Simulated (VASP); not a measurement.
Input of a VASP 6.6.1 run:

File INCAR:

```
PREC = Accurate
ENCUT = 520
EDIFF = 1E-7
ISMEAR = -1
SIGMA = 0.01
LREAL = False
LASPH = True
NELM = 80
ALGO = Normal
ISIF = 2
LWAVE = False
LCHARG = False
GGA = PS
IBRION = 2
NSW = 80
EDIFFG = -0.01
```

File KPOINTS:

```
regular mesh
0
Gamma
  1 1 1
```

File POSCAR:

```
Br
1.0
   12.0000000000      0.0000000000      0.0000000000
    0.0000000000     12.3000000000      0.0000000000
    0.0000000000      0.0000000000     12.6000000000
Br
2
Direct
    0.5000000000      0.5000000000      0.4087301587
    0.5000000000      0.5000000000      0.5912698413
```

Potentials or basis: VASP PAW PBE potentials, release 64 (Br).

Launch:

```console
$ cat potpaw_PBE.64/Br/POTCAR > POTCAR
$ mpirun -np 1 vasp_gam > vasp.out
```

(1) What does it give for the gap between the frontier levels?

(2) What does it give for the energy gained by relaxing?

Answers

(1) 2.27 eV.

(2) 0.7 meV/atom.

The PBEsol relaxation behind this (2 atoms in its input) took 8.4 min on one MPI rank of Intel Xeon 8259CL. The host was shared with other jobs, which can slow a run.
